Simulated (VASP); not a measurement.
# B3Ru (Fm-3m) in VASP: a series of runs

Runs on B3Ru. Level: PBE. Tasks: single point, relaxation of cell and atoms.

Everything below comes from runs of VASP 6.6.1. Logs are shortened: lines on timing, memory, paths and dates and some standing lists are left out, and cuts for length are marked.

### 1 The cell of the first run

It takes space group Fm-3m (No. 225, cubic). Conventional cell: a = 5.108 Å, b = 5.108 Å, c = 5.108 Å, α = 90.00°, β = 90.00°, γ = 90.00°. B (site symmetry -43m) has 10 B at 2.21 to 2.55 Å and 4 Ru at 2.21 Å within 2.9 Å. Within 2.9 Å of B (site symmetry m-3m) lie 8 B at 2.21 Å and 6 Ru at 2.55 Å. Ru (site symmetry m-3m) has 14 B at 2.21 to 2.55 Å within 2.9 Å.

The cell was generated, and may not be a known phase.

### 2 Single point, PBE

Input file INCAR:

```
SYSTEM = B3Ru
ALGO = Normal
EDIFF = 1E-6
ENCUT = 500
GGA = PE
GGA_COMPAT = .False.
ISIF = 2
ISMEAR = 0
LASPH = .True.
LCHARG = .False.
LREAL = .False.
LWAVE = .False.
NBANDS = 20
NELM = 120
PREC = Accurate
SIGMA = 0.1
```

Input file KPOINTS:

```
k-points
0
Gamma
  6 6 6
  0 0 0
```

Input file POSCAR:

```
B3Ru
1.0
    0.0000000000      2.5539258118      2.5539258118
    2.5539258118      0.0000000000      2.5539258118
    2.5539258118      2.5539258118      0.0000000000
B Ru
3 1
Direct
    0.2500000000      0.2500000000      0.2500000000
    0.7500000000      0.7500000000      0.7500000000
    0.5000000000      0.5000000000      0.5000000000
    0.0000000000      0.0000000000      0.0000000000
```

Potentials or basis: VASP PAW PBE potentials, release 64 (B, Ru_pv).

Run with:

```console
$ cat potpaw_PBE.64/B/POTCAR potpaw_PBE.64/Ru_pv/POTCAR > POTCAR
$ mpirun -np 1 vasp_std > vasp.out
```

OUTCAR:

```text
SYSTEM = B3Ru
   EDIFF = 1E-6
   ENCUT = 500
   GGA = PE
   ISIF = 2
   ISMEAR = 0
   LASPH = .True.
   LREAL = .False.
   NELM = 120
   PREC = Accurate

 ion  position               nearest neighbor table
   1  0.250  0.250  0.250-   4 2.21   4 2.21   4 2.21   4 2.21
   2  0.750  0.750  0.750-   4 2.21   4 2.21   4 2.21   4 2.21
   3  0.500  0.500  0.500-   4 2.55   4 2.55   4 2.55   4 2.55   4 2.55   4 2.55
   4  0.000  0.000  0.000-   2 2.21   2 2.21   2 2.21   1 2.21   2 2.21   1 2.21   1 2.21   1 2.21
                             3 2.55   3 2.55   3 2.55   3 2.55   3 2.55   3 2.55

  LATTYP: Found a face centered cubic cell.
 ALAT       =     5.1078516236

  Lattice vectors:

 A1 = (   0.0000000000,   2.5539258118,   2.5539258118)
 A2 = (   2.5539258118,   0.0000000000,   2.5539258118)
 A3 = (   2.5539258118,   2.5539258118,   0.0000000000)

Analysis of symmetry for initial positions (statically):
=====================================================================
 Subroutine PRICEL returns:
 Original cell was already a primitive cell.

 Routine SETGRP: Setting up the symmetry group for a
 face centered cubic supercell.

 Subroutine GETGRP returns: Found 48 space group operations
 (whereof 48 operations were pure point group operations)
 out of a pool of 48 trial point group operations.

The static configuration has the point symmetry O_h .

Analysis of symmetry for dynamics (positions and initial velocities):
=====================================================================
 Subroutine PRICEL returns:
 Original cell was already a primitive cell.

 Routine SETGRP: Setting up the symmetry group for a
 face centered cubic supercell.

 Subroutine GETGRP returns: Found 48 space group operations
 (whereof 48 operations were pure point group operations)
 out of a pool of 48 trial point group operations.

The dynamic configuration has the point symmetry O_h .

 Subroutine INISYM returns: Found 48 space group operations
 (whereof 48 operations are pure point group operations),
 and found     1 'primitive' translations

----------------------------------------------------------------------------------------

                                     Primitive cell

  volume of cell :      33.3162

  direct lattice vectors                    reciprocal lattice vectors
     0.000000000  2.553925812  2.553925812    -0.195777026  0.195777026  0.195777026
     2.553925812  0.000000000  2.553925812     0.195777026 -0.195777026  0.195777026
     2.553925812  2.553925812  0.000000000     0.195777026  0.195777026 -0.195777026

  length of vectors
     3.611796520  3.611796520  3.611796520     0.339095756  0.339095756  0.339095756

  position of ions in fractional coordinates (direct lattice)
     0.250000000  0.250000000  0.250000000
     0.750000000  0.750000000  0.750000000
     0.500000000  0.500000000  0.500000000
     0.000000000  0.000000000  0.000000000

  ion indices of the primitive-cell ions
   primitive index   ion index
                 1           1
                 2           2
                 3           3
                 4           4

----------------------------------------------------------------------------------------

 KPOINTS: k-points

Automatic generation of k-mesh.
 Grid dimensions read from file:
 generate k-points for:    6    6    6

 Generating k-lattice:

  Cartesian coordinates                     Fractional coordinates (reciprocal lattice)
    -0.032629504  0.032629504  0.032629504     0.166666667  0.000000000  0.000000000
     0.032629504 -0.032629504  0.032629504     0.000000000  0.166666667  0.000000000
     0.032629504  0.032629504 -0.032629504     0.000000000  0.000000000  0.166666667

  Length of vectors
     0.056515959  0.056515959  0.056515959

  Shift w.r.t. Gamma in fractional coordinates (k-lattice)
     0.000000000  0.000000000  0.000000000

 Subroutine IBZKPT returns following result:
 ===========================================

 Found     16 irreducible k-points:

 Following reciprocal coordinates:
            Coordinates               Weight
  0.000000  0.000000  0.000000      1.000000
  0.166667  0.000000  0.000000      8.000000
  0.333333  0.000000  0.000000      8.000000
  0.500000  0.000000  0.000000      4.000000
  0.166667  0.166667  0.000000      6.000000
  0.333333  0.166667  0.000000     24.000000
[... 8 lines left out ...]
 -0.333333  0.333333  0.166667     24.000000
 -0.333333  0.500000  0.166667     12.000000
   k-points           NKPTS =     16   k-points in BZ     NKDIM =     16   number of bands    NBANDS=     20
   number of dos      NEDOS =    301   number of ions     NIONS =      4
   total plane-waves  NPLWV =  21952
   dimension x,y,z NGX =    28 NGY =   28 NGZ =   28
   dimension x,y,z NGXF=    56 NGYF=   56 NGZF=   56
   ions per type =               3   1
   NGX,Y,Z   is equivalent  to a cutoff of  12.89, 12.89, 12.89 a.u.
   NGXF,Y,Z  is equivalent  to a cutoff of  25.78, 25.78, 25.78 a.u.
 SYSTEM =  B3Ru
   PREC   = accura    normal or accurate (medium, high low for compatibility)
   ISTART =      0    job   : 0-new  1-cont  2-samecut
   ICHARG =      2    charge: 1-file 2-atom 10-const
   ISPIN  =      1    spin polarized calculation?
   LNONCOLLINEAR =      F non collinear calculations
   LSORBIT =      F    spin-orbit coupling
   LASPH  =      T    aspherical Exc in radial PAW
   ENCUT  =  500.0 eV  36.75 Ry    6.06 a.u.   6.59  6.59  6.59*2*pi/ulx,y,z
   NELM   =    120;   NELMIN=  2; NELMDL= -5     # of ELM steps
   EDIFF  = 0.1E-05   stopping-criterion for ELM
   LREAL  =      F    real-space projection
   EDIFFG = 0.1E-04   stopping-criterion for IOM
   NSW    =      0    number of steps for IOM
   IBRION =     -1    ionic relax: 0-MD 1-quasi-New 2-CG
   NFREE  =      0    steps in history (QN), initial steepest desc. (CG)
   ISIF   =      2    stress and relaxation
   ISYM   =      2    0-nonsym 1-usesym 2-fastsym
   POTIM  = 0.5000    time-step for ionic-motion
   TEBEG  =    0.0;   TEEND  =   0.0 temperature during run
   PSTRESS=    0.0 pullay stress
   NELECT =      23.0000    total number of electrons
   NUPDOWN=      -1.0000    fix difference up-down
   EMIN   =  10.00;   EMAX   =-10.00  energy-range for DOS
   EFERMI =   0.00;   METHOD = LEGACY
   ISMEAR =     0;   SIGMA  =   0.10  broadening in eV -4-tet -1-fermi 0-gaus
   EFERMI_NEDOS =   21; number of points for ismear=-14 and -15
   IALGO  =     38    algorithm
   IMIX   =      4    mixing-type and parameters
     AMIX     =   0.40;   BMIX     =  1.00
     AMIX_MAG =   1.60;   BMIX_MAG =  1.00
  volume/ion in A,a.u.               =       8.33        56.21
  Fermi-wavevector in a.u.,A,eV,Ry     =   1.446880  2.734207 28.483274  2.093462
  Thomas-Fermi vector in A             =   2.564898
   LORBIT       =      0    0 simple, 1 ext, 2 COOP (PROOUT), +10 PAW based schemes
   GGA     = PE    functional components
   LHFCALC =     F    Hartree Fock is set to
   AEXX    =    0.0000 exact exchange contribution
   IVDW    =     0    specifies the selected vdW correction
   LEPSILON=     F    determine dielectric tensor
   LRPA    =     F    only Hartree local field effects (RPA)
 non-spin polarized calculation
 Gauss-broadening in eV      SIGMA  =   0.10
  energy-cutoff  :      500.00
  volume of cell :       33.32
 maximum number of plane-waves:       869
 NGX is ok and might be reduce to    28

 number of electron      23.0000000 magnetization

 Free energy of the ion-electron system (eV)
  ---------------------------------------------------
  ext. energy  EPLUGINS =         0.00000000
  ---------------------------------------------------
  free energy    TOTEN  =       -24.62542003 eV

  energy without entropy =      -24.61010704  energy(sigma->0) =      -24.61776353

 E-fermi :  10.6550     XC(G=0): -13.1874

 val. band max:       10.6462211939   @ k =  -0.3333   0.1667   0.0000
 cond. band min:      10.8995167681   @ k =   0.5000   0.1667   0.0000
 fundamental gap:      0.2532955743
 Fermi energy:        10.6550258900

 k-point     1 :       0.0000    0.0000    0.0000
  band No.  band energies     occupation
      1     -32.4049      2.00000
      2     -32.4049      2.00000
      3     -32.4049      2.00000
      4      -4.0375      2.00000
      5       4.2227      2.00000
      6       4.2227      2.00000
[... 12 lines left out ...]
     19      16.5902      0.00000
     20      16.5902      0.00000

 k-point     2 :       0.1667    0.0000    0.0000
  band No.  band energies     occupation
      1     -32.4216      2.00000
      2     -32.4075      2.00000
      3     -32.4075      2.00000
      4      -3.5818      2.00000
      5       3.3056      2.00000
      6       4.3477      2.00000
[... 12 lines left out ...]
     19      17.7572      0.00000
     20      19.1167      0.00000

 k-point     3 :       0.3333    0.0000    0.0000
  band No.  band energies     occupation
      1     -32.4547      2.00000
      2     -32.4127      2.00000
      3     -32.4127      2.00000
      4      -2.3018      2.00000
      5       1.5250      2.00000
      6       4.2102      2.00000
[... 12 lines left out ...]
     19      19.2216      0.00000
     20      19.6612      0.00000

 k-point     4 :       0.5000    0.0000    0.0000
  band No.  band energies     occupation
      1     -32.4712      2.00000
      2     -32.4153      2.00000
      3     -32.4153      2.00000
      4      -0.5471      2.00000
      5      -0.3781      2.00000
      6       4.0008      2.00000
[... 245 lines left out ...]
 k-point    15 :      -0.3333    0.3333    0.1667
  band No.  band energies     occupation
      1     -32.4572      2.00000
      2     -32.4410      2.00000
      3     -32.4254      2.00000
      4       0.1490      2.00000
      5       0.6651      2.00000
      6       2.1812      2.00000
[... 12 lines left out ...]
     19      18.4369      0.00000
     20      18.9312      0.00000

 k-point    16 :      -0.3333    0.5000    0.1667
  band No.  band energies     occupation
      1     -32.4582      2.00000
      2     -32.4407      2.00000
      3     -32.4319      2.00000
      4       0.3338      2.00000
      5       1.2477      2.00000
      6       1.8259      2.00000
[... 12 lines left out ...]
     19      18.5457      0.00000
     20      18.5670      0.00000

------------------------ aborting loop because EDIFF is reached ----------------------------------------

  FORCE on cell =-STRESS in cart. coord.  units (eV):
  Direction    XX          YY          ZZ          XY          YZ          ZX
  --------------------------------------------------------------------------------------
  -------------------------------------------------------------------------------------
  Total        0.0059385      0.0059385      0.0059385      0.0000000     -0.0000000      0.0000000
  in kB        0.2855829      0.2855829      0.2855829      0.0000000     -0.0000000      0.0000000
  external PRESSURE =       0.2855829 kB  Pullay stress =       0.0000000 kB

 VOLUME and BASIS-vectors are now :
 -----------------------------------------------------------------------------
  energy-cutoff  :      500.00
  volume of cell :       33.32
      direct lattice vectors                 reciprocal lattice vectors
     0.000000000  2.553925812  2.553925812    -0.195777026  0.195777026  0.195777026
     2.553925812  0.000000000  2.553925812     0.195777026 -0.195777026  0.195777026
     2.553925812  2.553925812  0.000000000     0.195777026  0.195777026 -0.195777026

 POSITION                                       TOTAL-FORCE (eV/Angst)
 -----------------------------------------------------------------------------------
      1.27696      1.27696      1.27696        -0.000000     -0.000000     -0.000000
      3.83089      3.83089      3.83089         0.000000      0.000000      0.000000
      2.55393      2.55393      2.55393         0.000000     -0.000000     -0.000000
      0.00000      0.00000      0.00000         0.000000     -0.000000     -0.000000
 -----------------------------------------------------------------------------------
    total drift:                               -0.000000     -0.000000      0.000000

  FREE ENERGIE OF THE ION-ELECTRON SYSTEM (eV)
  ---------------------------------------------------
  free  energy   TOTEN  =       -24.6254200287 eV

  energy  without entropy=      -24.6101070375  energy(sigma->0) =      -24.61776353
```

It took 7.7 s on 1 thread of Intel Xeon 8259CL, shared host; peak memory 0.16 GiB.

What came out:

```yaml
Free_energy: -24.6254 eV
Pressure: 0.0 GPa
Band_gap_on_the_k_mesh: zero (an odd number of electrons rules out a gap without spin polarisation)
```

Caveat: an odd number of electrons without spin polarisation forces a metal; a magnetic or distorted state may lie lower.

(Continued in part 2 of 2.)

The gap in the log of VASP goes by the Fermi energy; the results here count the filled bands.